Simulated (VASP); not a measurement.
# Ag (Im-3m) in VASP: single point with LDA

Aim: the single point of Ag with LDA.

Everything below comes from runs of VASP 6.6.1. Logs are shortened: lines on timing, memory, paths and dates and some standing lists are left out, and cuts for length are marked.

### Step 1. The cell of the first run

It takes space group Im-3m (No. 229, cubic). The conventional cell has a = 3.185 Å, b = 3.185 Å, c = 3.185 Å, α = 90.00°, β = 90.00°, γ = 90.00°. Ag (site symmetry m-3m) has 14 Ag at 2.76 to 3.19 Å within 3.6 Å.

This isn't the form of Ag at room conditions, which is fcc.

### Step 2. Single point, LDA

The input, INCAR:

```
ALGO = Normal ; EDIFF = 1E-6
ENCUT = 500 ; GGA_COMPAT = False
ISIF = 2 ; ISMEAR = 0
LASPH = True ; LCHARG = False
LREAL = False ; LWAVE = False
NBANDS = 12 ; NELM = 120
PREC = Accurate ; SIGMA = 0.1
```

The input, KPOINTS:

```
k-points
0
Gamma
  9 9 9
```

The input, POSCAR:

```
Ag
1.0
   -1.5925311172      1.5925311172      1.5925311172
    1.5925311172     -1.5925311172      1.5925311172
    1.5925311172      1.5925311172     -1.5925311172
Ag
1
Direct
    0.0000000000      0.0000000000      0.0000000000
```

Potentials or basis: VASP PAW LDA potentials, release 64 (Ag).

The run is started by

```bash
cat potpaw_LDA.64/Ag/POTCAR > POTCAR
mpirun -np 1 vasp_std > vasp.out
```

OUTCAR:

```text
EDIFF = 1E-6
   ENCUT = 500
   ISIF = 2
   ISMEAR = 0
   LASPH = True
   LREAL = False
   NELM = 120
   PREC = Accurate

 ion  position               nearest neighbor table
   1  0.000  0.000  0.000-

  LATTYP: Found a body centered cubic cell.
 ALAT       =     3.1850622344

  Lattice vectors:

 A1 = (  -1.5925311172,   1.5925311172,   1.5925311172)
 A2 = (   1.5925311172,  -1.5925311172,   1.5925311172)
 A3 = (   1.5925311172,   1.5925311172,  -1.5925311172)

Analysis of symmetry for initial positions (statically):
=====================================================================
 Subroutine PRICEL returns:
 Original cell was already a primitive cell.

 Routine SETGRP: Setting up the symmetry group for a
 body centered cubic supercell.

 Subroutine GETGRP returns: Found 48 space group operations
 (whereof 48 operations were pure point group operations)
 out of a pool of 48 trial point group operations.

The static configuration has the point symmetry O_h .

Analysis of symmetry for dynamics (positions and initial velocities):
=====================================================================
 Subroutine PRICEL returns:
 Original cell was already a primitive cell.

 Routine SETGRP: Setting up the symmetry group for a
 body centered cubic supercell.

 Subroutine GETGRP returns: Found 48 space group operations
 (whereof 48 operations were pure point group operations)
 out of a pool of 48 trial point group operations.

The dynamic configuration has the point symmetry O_h .

 Subroutine INISYM returns: Found 48 space group operations
 (whereof 48 operations are pure point group operations),
 and found     1 'primitive' translations

----------------------------------------------------------------------------------------

                                     Primitive cell

  volume of cell :      16.1556

  direct lattice vectors                    reciprocal lattice vectors
    -1.592531117  1.592531117  1.592531117     0.000000000  0.313965608  0.313965608
     1.592531117 -1.592531117  1.592531117     0.313965608  0.000000000  0.313965608
     1.592531117  1.592531117 -1.592531117     0.313965608  0.313965608  0.000000000

  length of vectors
     2.758344808  2.758344808  2.758344808     0.444014421  0.444014421  0.444014421

  position of ions in fractional coordinates (direct lattice)
     0.000000000  0.000000000  0.000000000

  ion indices of the primitive-cell ions
   primitive index   ion index
                 1           1

----------------------------------------------------------------------------------------

 KPOINTS: k-points

Automatic generation of k-mesh.
 Grid dimensions read from file:
 generate k-points for:    9    9    9

 Generating k-lattice:

  Cartesian coordinates                     Fractional coordinates (reciprocal lattice)
     0.000000000  0.034885068  0.034885068     0.111111111  0.000000000  0.000000000
     0.034885068  0.000000000  0.034885068     0.000000000  0.111111111  0.000000000
     0.034885068  0.034885068  0.000000000     0.000000000  0.000000000  0.111111111

  Length of vectors
     0.049334936  0.049334936  0.049334936

  Shift w.r.t. Gamma in fractional coordinates (k-lattice)
     0.000000000  0.000000000  0.000000000

 Subroutine IBZKPT returns following result:
 ===========================================

 Found     35 irreducible k-points:

 Following reciprocal coordinates:
            Coordinates               Weight
  0.000000  0.000000  0.000000      1.000000
  0.111111  0.000000  0.000000     12.000000
  0.222222  0.000000  0.000000     12.000000
  0.333333  0.000000  0.000000     12.000000
  0.444444  0.000000  0.000000     12.000000
  0.111111  0.111111  0.000000     24.000000
[... 16 lines left out ...]
 -0.333333  0.444444  0.111111     48.000000
 -0.444444 -0.444444  0.111111     24.000000
 [... further k-points ...]
   k-points           NKPTS =     35   k-points in BZ     NKDIM =     35   number of bands    NBANDS=     12
   number of dos      NEDOS =    301   number of ions     NIONS =      1
   total plane-waves  NPLWV =   8000
   dimension x,y,z NGX =    20 NGY =   20 NGZ =   20
   dimension x,y,z NGXF=    40 NGYF=   40 NGZF=   40
   ions per type =               1
   NGX,Y,Z   is equivalent  to a cutoff of  12.05, 12.05, 12.05 a.u.
   NGXF,Y,Z  is equivalent  to a cutoff of  24.11, 24.11, 24.11 a.u.
 SYSTEM =  unknown system
   PREC   = accura    normal or accurate (medium, high low for compatibility)
   ISTART =      0    job   : 0-new  1-cont  2-samecut
   ICHARG =      2    charge: 1-file 2-atom 10-const
   ISPIN  =      1    spin polarized calculation?
   LNONCOLLINEAR =      F non collinear calculations
   LSORBIT =      F    spin-orbit coupling
   LASPH  =      T    aspherical Exc in radial PAW
   ENCUT  =  500.0 eV  36.75 Ry    6.06 a.u.   5.03  5.03  5.03*2*pi/ulx,y,z
   NELM   =    120;   NELMIN=  2; NELMDL= -5     # of ELM steps
   EDIFF  = 0.1E-05   stopping-criterion for ELM
   LREAL  =      F    real-space projection
   EDIFFG = 0.1E-04   stopping-criterion for IOM
   NSW    =      0    number of steps for IOM
   IBRION =     -1    ionic relax: 0-MD 1-quasi-New 2-CG
   NFREE  =      0    steps in history (QN), initial steepest desc. (CG)
   ISIF   =      2    stress and relaxation
   ISYM   =      2    0-nonsym 1-usesym 2-fastsym
   POTIM  = 0.5000    time-step for ionic-motion
   TEBEG  =    0.0;   TEEND  =   0.0 temperature during run
   PSTRESS=    0.0 pullay stress
   NELECT =      11.0000    total number of electrons
   NUPDOWN=      -1.0000    fix difference up-down
   EMIN   =  10.00;   EMAX   =-10.00  energy-range for DOS
   EFERMI =   0.00;   METHOD = LEGACY
   ISMEAR =     0;   SIGMA  =   0.10  broadening in eV -4-tet -1-fermi 0-gaus
   EFERMI_NEDOS =   21; number of points for ismear=-14 and -15
   IALGO  =     38    algorithm
   IMIX   =      4    mixing-type and parameters
     AMIX     =   0.40;   BMIX     =  1.00
     AMIX_MAG =   1.60;   BMIX_MAG =  1.00
  volume/ion in A,a.u.               =      16.16       109.02
  Fermi-wavevector in a.u.,A,eV,Ry     =   1.440228  2.721636 28.221961  2.074256
  Thomas-Fermi vector in A             =   2.558995
   LORBIT       =      0    0 simple, 1 ext, 2 COOP (PROOUT), +10 PAW based schemes
   GGA     = CA    functional components
   LHFCALC =     F    Hartree Fock is set to
   AEXX    =    0.0000 exact exchange contribution
   IVDW    =     0    specifies the selected vdW correction
   LEPSILON=     F    determine dielectric tensor
   LRPA    =     F    only Hartree local field effects (RPA)
 non-spin polarized calculation
 Gauss-broadening in eV      SIGMA  =   0.10
  energy-cutoff  :      500.00
  volume of cell :       16.16
 maximum number of plane-waves:       426
   NGX =  9   NGY =  9   NGZ =  9

 number of electron      10.9999999 magnetization

 Free energy of the ion-electron system (eV)
  ---------------------------------------------------
  ext. energy  EPLUGINS =         0.00000000
  ---------------------------------------------------
  free energy    TOTEN  =        -3.75189279 eV

  energy without entropy =       -3.74815032  energy(sigma->0) =       -3.75002155

 E-fermi :   8.9110     XC(G=0): -12.9021

 val. band max:        8.8849695013   @ k =  -0.3333   0.4444   0.1111
 cond. band min:       9.0496908978   @ k =  -0.4444   0.4444   0.1111
 fundamental gap:      0.1647213966
 Fermi energy:         8.9110318097

 k-point     1 :       0.0000    0.0000    0.0000
  band No.  band energies     occupation
      1       0.7037      2.00000
      2       3.8338      2.00000
      3       3.8338      2.00000
      4       3.8338      2.00000
      5       5.3228      2.00000
      6       5.3228      2.00000
      7      27.0789      0.00000
      8      27.0789      0.00000
      9      27.0789      0.00000
     10      34.0392      0.00000
     11      34.0393      0.00000
     12      34.1303      0.00000

 k-point     2 :       0.1111    0.0000    0.0000
  band No.  band energies     occupation
      1       1.1206      2.00000
      2       3.7241      2.00000
      3       3.8505      2.00000
      4       4.0886      2.00000
      5       5.2118      2.00000
      6       5.3314      2.00000
      7      26.1077      0.00000
      8      26.8930      0.00000
      9      27.4274      0.00000
     10      31.3476      0.00000
     11      31.3698      0.00000
     12      31.9819      0.00000

 k-point     3 :       0.2222    0.0000    0.0000
  band No.  band energies     occupation
      1       2.0733      2.00000
      2       3.4562      2.00000
      3       4.0752      2.00000
      4       4.7825      2.00000
      5       5.0884      2.00000
      6       5.3623      2.00000
      7      22.5227      0.00000
      8      25.4194      0.00000
      9      28.2736      0.00000
     10      28.6490      0.00000
     11      30.2826      0.00000
     12      31.6651      0.00000
[... 286 lines left out ...]
 k-point    23 :      -0.3333    0.4444    0.1111
  band No.  band energies     occupation
      1       2.8878      2.00000
      2       3.4802      2.00000
      3       4.1065      2.00000
      4       4.9379      2.00000
      5       5.8636      2.00000
      6       8.8850      1.28756
      7      16.6523      0.00000
      8      19.7162      0.00000
      9      24.9854      0.00000
     10      28.1190      0.00000
     11      31.2505      0.00000
     12      35.5816      0.00000

 k-point    24 :      -0.4444   -0.4444    0.1111
  band No.  band energies     occupation
      1       2.7447      2.00000
      2       3.4850      2.00000
      3       4.1018      2.00000
      4       5.0312      2.00000
      5       6.1596      2.00000
      6      11.2117      0.00000
      7      13.6494      0.00000
      8      19.1311      0.00000
      9      24.4626      0.00000
     10      29.9587      0.00000
     11      30.0484      0.00000
     12      35.2298      0.00000

 [... further k-points ...]

------------------------ aborting loop because EDIFF is reached ----------------------------------------

  FORCE on cell =-STRESS in cart. coord.  units (eV):
  Direction    XX          YY          ZZ          XY          YZ          ZX
  --------------------------------------------------------------------------------------
  -------------------------------------------------------------------------------------
  Total        0.0169582      0.0169582      0.0169582      0.0000000      0.0000000      0.0000000
  in kB        1.6817729      1.6817729      1.6817729      0.0000000      0.0000000      0.0000000
  external PRESSURE =       1.6817729 kB  Pullay stress =       0.0000000 kB

 VOLUME and BASIS-vectors are now :
 -----------------------------------------------------------------------------
  energy-cutoff  :      500.00
  volume of cell :       16.16
      direct lattice vectors                 reciprocal lattice vectors
    -1.592531117  1.592531117  1.592531117     0.000000000  0.313965608  0.313965608
     1.592531117 -1.592531117  1.592531117     0.313965608  0.000000000  0.313965608
     1.592531117  1.592531117 -1.592531117     0.313965608  0.313965608  0.000000000

 POSITION                                       TOTAL-FORCE (eV/Angst)
 -----------------------------------------------------------------------------------
      0.00000      0.00000      0.00000         0.000000      0.000000     -0.000000
 -----------------------------------------------------------------------------------
    total drift:                                0.000000     -0.000000      0.000000

  FREE ENERGIE OF THE ION-ELECTRON SYSTEM (eV)
  ---------------------------------------------------
  free  energy   TOTEN  =        -3.7518927903 eV

  energy  without entropy=       -3.7481503170  energy(sigma->0) =       -3.75002155
```

It took 4.1 s on 1 thread of Intel Xeon 8481C, shared host; peak memory 0.12 GiB.

Results:

```
Free energy            : -3.7519 eV
Pressure               : 0.2 GPa
Band gap on the k mesh : zero (an odd number of electrons rules out a gap without spin polarisation)
```

Levels at points of the mesh, in eV from the Fermi level:
```tsv
k point	band 3	band 4	band 5	band 6	band 7	band 8	band 9	band 10
(0.00, 0.00, 0.00)	-5.08	-5.08	-3.59	-3.59	18.17	18.17	18.17	25.13
```

The gap in the log of VASP goes by the Fermi energy; the results here count the filled bands.